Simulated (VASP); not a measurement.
# Sc2Ga4S (P4/mmm) in VASP: further runs

Runs on Sc2Ga4S. Level: PBE. Tasks: single point.

Everything below comes from runs of VASP 6.6.1. Logs are shortened: lines on timing, memory, paths and dates and some standing lists are left out, and cuts for length are marked.

## Step 1: The cell of the first run

Symmetry: P4/mmm, No. 123, tetragonal system. The conventional cell has a = 3.896 Å, b = 3.896 Å, c = 8.777 Å, α = 90.00°, β = 90.00°, γ = 90.00°. Within 3.7 Å of Sc (site symmetry 4/mmm) lie 8 Ga at 2.80 Å. Within 3.6 Å of Sc (site symmetry 4/mmm) lie 4 S at 2.75 Å and 8 Ga at 3.07 Å. Ga (site symmetry 2mm) has 4 Ga at 2.75 Å and 4 Sc at 2.80 to 3.07 Å and 2 S at 3.07 Å within 3.6 Å. Within 3.6 Å of S (site symmetry 4/mmm) lie 4 Sc at 2.75 Å and 8 Ga at 3.07 Å.

## Step 2: Single point, PBE, collinear spin (atoms taken out)

INCAR

```
SYSTEM = Sc2Ga4S
ALGO = Normal ; EDIFF = 1E-6
ENCUT = 520 ; GGA = PE
ISIF = 2 ; ISMEAR = 0
ISPIN = 2 ; LASPH = .True.
LCHARG = .False. ; LMAXMIX = 4
LORBIT = 11 ; LREAL = .False.
LWAVE = .False. ; MAGMOM = 1 1 0 0 0 0 0
NBANDS = 53 ; NELM = 150
PREC = Accurate ; SIGMA = 0.1
```

KPOINTS

```
k-points
0
Gamma
  4 4 2
  0 0 0
```

POSCAR

```
Sc2Ga4S
1.0
    3.8956295865      0.0000000000      0.0000000000
    0.0000000000      3.8956295865      0.0000000000
    0.0000000000      0.0000000000      8.7765841946
Sc Ga S
2 4 1
Direct
    0.0000000000      0.0000000000      0.5000000000
    0.0000000000      0.0000000000      0.0000000000
    0.0000000000      0.5000000000      0.7292856696
    0.5000000000      0.0000000000      0.7292856696
    0.0000000000      0.5000000000      0.2707143304
    0.5000000000      0.0000000000      0.2707143304
    0.5000000000      0.5000000000      0.0000000000
```

Potentials or basis: VASP PAW PBE potentials, release 64 (Sc_sv, Ga_d, S).

Launch:

```bash
$ cat potpaw_PBE.64/Sc_sv/POTCAR potpaw_PBE.64/Ga_d/POTCAR potpaw_PBE.64/S/POTCAR > POTCAR
$ mpirun -np 1 vasp_std > vasp.out
```

OUTCAR:

```text
SYSTEM = Sc2Ga4S
   EDIFF = 1E-6
   ENCUT = 520
   GGA = PE
   ISIF = 2
   ISMEAR = 0
   ISPIN = 2
   LASPH = .True.
   LORBIT = 11
   LREAL = .False.
   NELM = 150
   PREC = Accurate

 ion  position               nearest neighbor table
   1  0.000  0.000  0.500-   3 2.80   4 2.80   5 2.80   6 2.80   3 2.80   5 2.80   4 2.80   6 2.80

   2  0.000  0.000  0.000-   7 2.75   7 2.75   7 2.75   7 2.75   3 3.07   3 3.07   5 3.07   4 3.07
                             4 3.07   6 3.07   5 3.07   6 3.07
   3  0.000  0.500  0.729-   4 2.75   4 2.75   4 2.75   4 2.75   1 2.80   1 2.80   2 3.07   2 3.07

   4  0.500  0.000  0.729-   3 2.75   3 2.75   3 2.75   3 2.75   1 2.80   1 2.80   2 3.07   2 3.07

   5  0.000  0.500  0.271-   6 2.75   6 2.75   6 2.75   6 2.75   1 2.80   1 2.80   2 3.07   2 3.07

   6  0.500  0.000  0.271-   5 2.75   5 2.75   5 2.75   5 2.75   1 2.80   1 2.80   2 3.07   2 3.07

   7  0.500  0.500  0.000-   2 2.75   2 2.75   2 2.75   2 2.75

  LATTYP: Found a simple tetragonal cell.
 ALAT       =     3.8956295865
 C/A-ratio  =     2.2529308805

  Lattice vectors:

 A1 = (   3.8956295865,   0.0000000000,   0.0000000000)
 A2 = (   0.0000000000,   3.8956295865,   0.0000000000)
 A3 = (   0.0000000000,   0.0000000000,   8.7765841946)

Analysis of symmetry for initial positions (statically):
=====================================================================
 Subroutine PRICEL returns:
 Original cell was already a primitive cell.

 Routine SETGRP: Setting up the symmetry group for a
 simple tetragonal supercell.

 Subroutine GETGRP returns: Found 16 space group operations
 (whereof 16 operations were pure point group operations)
 out of a pool of 16 trial point group operations.

The static configuration has the point symmetry D_4h.

Analysis of symmetry for dynamics (positions and initial velocities):
=====================================================================
 Subroutine PRICEL returns:
 Original cell was already a primitive cell.

 Routine SETGRP: Setting up the symmetry group for a
 simple tetragonal supercell.

 Subroutine GETGRP returns: Found 16 space group operations
 (whereof 16 operations were pure point group operations)
 out of a pool of 16 trial point group operations.

The dynamic configuration has the point symmetry D_4h.

Analysis of structural, dynamic, and magnetic symmetry:
=====================================================================
 Subroutine PRICEL returns:
 Original cell was already a primitive cell.

 Routine SETGRP: Setting up the symmetry group for a
 simple tetragonal supercell.

 Subroutine GETGRP returns: Found 16 space group operations
 (whereof 16 operations were pure point group operations)
 out of a pool of 16 trial point group operations.

The overall configuration has the point symmetry D_4h.

 Subroutine INISYM returns: Found 16 space group operations
 (whereof 16 operations are pure point group operations),
 and found     1 'primitive' translations

----------------------------------------------------------------------------------------

                                     Primitive cell

  volume of cell :     133.1928

  direct lattice vectors                    reciprocal lattice vectors
     3.895629587  0.000000000  0.000000000     0.256697917  0.000000000  0.000000000
     0.000000000  3.895629587  0.000000000     0.000000000  0.256697917  0.000000000
     0.000000000  0.000000000  8.776584195     0.000000000  0.000000000  0.113939544

  length of vectors
     3.895629587  3.895629587  8.776584195     0.256697917  0.256697917  0.113939544

  position of ions in fractional coordinates (direct lattice)
     0.000000000  0.000000000  0.500000000
     0.000000000  0.000000000  0.000000000
     0.000000000  0.500000000  0.729285670
     0.500000000  0.000000000  0.729285670
     0.000000000  0.500000000  0.270714330
     0.500000000  0.000000000  0.270714330
     0.500000000  0.500000000  0.000000000

  ion indices of the primitive-cell ions
   primitive index   ion index
                 1           1
                 2           2
[... 45 lines left out ...]
  0.500000  0.500000  0.500000      1.000000
   k-points           NKPTS =     12   k-points in BZ     NKDIM =     12   number of bands    NBANDS=     53
   number of dos      NEDOS =    301   number of ions     NIONS =      7
   total plane-waves  NPLWV =  63000
   dimension x,y,z NGX =    30 NGY =   30 NGZ =   70
   dimension x,y,z NGXF=    60 NGYF=   60 NGZF=  140
   ions per type =               2   4   1
   NGX,Y,Z   is equivalent  to a cutoff of  12.80, 12.80, 13.26 a.u.
   NGXF,Y,Z  is equivalent  to a cutoff of  25.60, 25.60, 26.52 a.u.
 SYSTEM =  Sc2Ga4S
   PREC   = accura    normal or accurate (medium, high low for compatibility)
   ISTART =      0    job   : 0-new  1-cont  2-samecut
   ICHARG =      2    charge: 1-file 2-atom 10-const
   ISPIN  =      2    spin polarized calculation?
   LNONCOLLINEAR =      F non collinear calculations
   LSORBIT =      F    spin-orbit coupling
   LASPH  =      T    aspherical Exc in radial PAW
   ENCUT  =  520.0 eV  38.22 Ry    6.18 a.u.   7.24  7.24 16.32*2*pi/ulx,y,z
   NELM   =    150;   NELMIN=  2; NELMDL= -5     # of ELM steps
   EDIFF  = 0.1E-05   stopping-criterion for ELM
   LREAL  =      F    real-space projection
   EDIFFG = 0.1E-04   stopping-criterion for IOM
   NSW    =      0    number of steps for IOM
   IBRION =     -1    ionic relax: 0-MD 1-quasi-New 2-CG
   NFREE  =      0    steps in history (QN), initial steepest desc. (CG)
   ISIF   =      2    stress and relaxation
   ISYM   =      2    0-nonsym 1-usesym 2-fastsym
   POTIM  = 0.5000    time-step for ionic-motion
   TEBEG  =    0.0;   TEEND  =   0.0 temperature during run
   PSTRESS=    0.0 pullay stress
   NELECT =      80.0000    total number of electrons
   NUPDOWN=      -1.0000    fix difference up-down
   EMIN   =  10.00;   EMAX   =-10.00  energy-range for DOS
   EFERMI =   0.00;   METHOD = LEGACY
   ISMEAR =     0;   SIGMA  =   0.10  broadening in eV -4-tet -1-fermi 0-gaus
   EFERMI_NEDOS =   21; number of points for ismear=-14 and -15
   IALGO  =     38    algorithm
   IMIX   =      4    mixing-type and parameters
     AMIX     =   0.40;   BMIX     =  1.00
     AMIX_MAG =   1.60;   BMIX_MAG =  1.00
  volume/ion in A,a.u.               =      19.03       128.40
  Fermi-wavevector in a.u.,A,eV,Ry     =   1.381268  2.610218 25.958565  1.907901
  Thomas-Fermi vector in A             =   2.506068
   LORBIT       =     11    0 simple, 1 ext, 2 COOP (PROOUT), +10 PAW based schemes
   GGA     = PE    functional components
   LHFCALC =     F    Hartree Fock is set to
   AEXX    =    0.0000 exact exchange contribution
   IVDW    =     0    specifies the selected vdW correction
   LEPSILON=     F    determine dielectric tensor
   LRPA    =     F    only Hartree local field effects (RPA)
 spin polarized calculation
 Gauss-broadening in eV      SIGMA  =   0.10
  energy-cutoff  :      520.00
  volume of cell :      133.19
 maximum number of plane-waves:      3632
 NGX is ok and might be reduce to    30

 number of electron      79.9999954 magnetization       0.0017204

 Free energy of the ion-electron system (eV)
  ---------------------------------------------------
  ext. energy  EPLUGINS =         0.00000000
  ---------------------------------------------------
  free energy    TOTEN  =       -31.22118799 eV

  energy without entropy =      -31.19677316  energy(sigma->0) =      -31.20898058

 E-fermi :   5.7506     XC(G=0): -10.7810

 val. band max:        5.7395997474   @ k =   0.2500   0.0000   0.0000
 cond. band min:       5.7941263993   @ k =   0.2500   0.2500   0.0000
 fundamental gap:      0.0545266519
 Fermi energy:         5.7505672330

 spin component 1

 k-point     1 :       0.0000    0.0000    0.0000
  band No.  band energies     occupation
      1     -44.3152      1.00000
      2     -43.7943      1.00000
      3     -22.9792      1.00000
      4     -22.9792      1.00000
      5     -22.9108      1.00000
      6     -22.4892      1.00000
[... 649 lines left out ...]
     51       8.8200      0.00000
     52       9.3133      0.00000
 Fermi energy:         5.7505672330

 spin component 2

 k-point     1 :       0.0000    0.0000    0.0000
  band No.  band energies     occupation
      1     -44.3150      1.00000
      2     -43.7942      1.00000
      3     -22.9790      1.00000
      4     -22.9790      1.00000
      5     -22.9106      1.00000
      6     -22.4889      1.00000
[... 649 lines left out ...]
     51       8.8204      0.00000
     52       9.3136      0.00000
 [bands above 52 left out]

------------------------ aborting loop because EDIFF is reached ----------------------------------------

  FORCE on cell =-STRESS in cart. coord.  units (eV):
  Direction    XX          YY          ZZ          XY          YZ          ZX
  --------------------------------------------------------------------------------------
  -------------------------------------------------------------------------------------
  Total        0.1375403      0.1375403      0.0681475      0.0000000      0.0000000      0.0000000
  in kB        1.6544726      1.6544726      0.8197469      0.0000000      0.0000000      0.0000000
  external PRESSURE =       1.3762307 kB  Pullay stress =       0.0000000 kB

 VOLUME and BASIS-vectors are now :
 -----------------------------------------------------------------------------
  energy-cutoff  :      520.00
  volume of cell :      133.19
      direct lattice vectors                 reciprocal lattice vectors
     3.895629587  0.000000000  0.000000000     0.256697917  0.000000000  0.000000000
     0.000000000  3.895629587  0.000000000     0.000000000  0.256697917  0.000000000
     0.000000000  0.000000000  8.776584195     0.000000000  0.000000000  0.113939544

 POSITION                                       TOTAL-FORCE (eV/Angst)
 -----------------------------------------------------------------------------------
      0.00000      0.00000      4.38829         0.000000     -0.000000      0.000000
      0.00000      0.00000      0.00000         0.000000     -0.000000      0.000000
      0.00000      1.94781      6.40064         0.000000     -0.000000      0.006066
      1.94781      0.00000      6.40064        -0.000000     -0.000000      0.006066
      0.00000      1.94781      2.37595         0.000000     -0.000000     -0.006066
      1.94781      0.00000      2.37595         0.000000      0.000000     -0.006066
      1.94781      1.94781      0.00000         0.000000     -0.000000      0.000000
 -----------------------------------------------------------------------------------
    total drift:                                0.000000      0.000000      0.000000

  FREE ENERGIE OF THE ION-ELECTRON SYSTEM (eV)
  ---------------------------------------------------
  free  energy   TOTEN  =       -31.2211879879 eV

  energy  without entropy=      -31.1967731635  energy(sigma->0) =      -31.20898058

 total charge

# of ion       s       p       d       tot
------------------------------------------
    1        2.202   6.108   1.167   9.478
    2        2.152   6.091   1.121   9.364
    3        0.993   0.696   9.948  11.636
    4        0.993   0.696   9.948  11.636
    5        0.993   0.696   9.948  11.636
    6        0.993   0.696   9.948  11.636
    7        1.368   2.263   0.000   3.631
--------------------------------------------------
tot          9.693  17.245  42.080  69.018

 magnetization (x)

# of ion       s       p       d       tot
------------------------------------------
    1        0.000   0.000   0.000   0.000
    2        0.000   0.000   0.000   0.000
    3       -0.000   0.000   0.000   0.000
    4       -0.000   0.000   0.000   0.000
    5       -0.000   0.000   0.000   0.000
    6       -0.000   0.000   0.000   0.000
    7        0.000   0.000   0.000   0.000
--------------------------------------------------
tot          0.000   0.000   0.000   0.000
```

It took 4.8 min on 1 thread of Intel Xeon 8481C, shared host; peak memory 0.36 GiB.

What came out:

```yaml
Free_energy: -31.2212 eV
Pressure: 0.1 GPa
Largest_force: 0.006 eV/Å
Band_gap_on_the_k_mesh: zero (filled and empty bands overlap)
Net_moment: 0.00 μB per cell
Valence_electrons_inside_the_program's_atomic_spheres: Sc 9.48, 9.36; Ga 11.64; S 3.63
```

Forces on the atoms (eV/Å):
```
Sc   0.000  0.000  0.000
Sc   0.000  0.000  0.000
Ga   0.000  0.000  0.006
Ga   0.000  0.000  0.006
Ga   0.000  0.000 -0.006
Ga   0.000  0.000 -0.006
S    0.000  0.000  0.000
```

Caveat: the k points lie up to 0.40 Å⁻¹ apart, too coarse for converged energies and pressures of a metal; the cell differs from its parent crystal (atoms taken out).

## Step 3: Single point, PBE (atoms taken out)

INCAR

```
SYSTEM = Sc2Ga4S
PREC     = Accurate       ! precision mode
ENCUT    = 520            ! plane-wave cutoff, eV
EDIFF    = 1E-6           ! SCF threshold, eV
ISMEAR   = 0              ! smearing method
SIGMA    = 0.2            ! smearing width, eV
LREAL    = .False.        ! projectors in reciprocal space
LASPH    = .True.         ! aspherical terms in the spheres
NELM     = 100            ! most SCF steps
ALGO     = Fast           ! electronic algorithm
ISIF     = 2              ! what is computed and relaxed
LWAVE    = .False.        ! write WAVECAR
LCHARG   = .True.         ! write CHGCAR
GGA      = PE             ! functional
LELF     = .True.         ! ELF
LVHAR    = .True.       
NBANDS   = 49             ! bands
```

KPOINTS

```
Automatic mesh
0
Gamma
  4 4 2
  0 0 0
```

POSCAR is that of step 2.

Potentials or basis: VASP PAW PBE potentials, release 64 (Sc_sv, Ga_d, S).

Launch:

```bash
$ cat potpaw_PBE.64/Sc_sv/POTCAR potpaw_PBE.64/Ga_d/POTCAR potpaw_PBE.64/S/POTCAR > POTCAR
$ mpirun -np 1 vasp_std > vasp.out
```

Wall time 3.9 min (1 thread of Oxide Virtual Turin-like, shared host); peak memory 0.24 GiB.

The run converged. Its results:

| Property | Result |
| --- | --- |
| Free energy | -31.2515 eV |
| Pressure | 0.1 GPa |
| Largest force | 0.013 eV/Å |
| Band gap on the k mesh | zero (bands 40 and 41 overlap by 1.75 eV) |

Forces on the atoms (eV/Å):
```
Sc   0.000  0.000  0.000
Sc   0.000  0.000  0.000
Ga   0.000  0.000  0.013
Ga   0.000  0.000  0.013
Ga   0.000  0.000 -0.013
Ga   0.000  0.000 -0.013
S    0.000  0.000  0.000
```

Stress tensor (GPa, compression positive):
```
-0.10  0.00  0.00
 0.00 -0.10  0.00
 0.00  0.00  0.50
```

Levels at points of the mesh, in eV from the Fermi level:
```
           k point  band 38  band 39  band 40  band 41  band 42  band 43
(0.00, 0.00, 0.00)    -1.33    -1.10    -0.17     0.36     0.36     0.98
(0.50, 0.00, 0.00)    -0.43    -0.03     0.82     0.87     1.16     1.26
(0.50, 0.50, 0.00)    -3.36    -3.14    -0.87    -0.87    -0.31     1.45
(0.00, 0.00, 0.50)    -0.92    -0.89    -0.89    -0.56    -0.56     1.00
(0.50, 0.00, 0.50)     0.07     0.33     0.60     0.60     0.83     0.88
(0.50, 0.50, 0.50)    -3.69    -2.39    -1.55    -0.93    -0.93     1.58
```

Caveat: the k points lie up to 0.40 Å⁻¹ apart, too coarse for converged energies and pressures of a metal; the cell differs from its parent crystal (atoms taken out).

The gap in the log of VASP goes by the Fermi energy; the results here count the filled bands.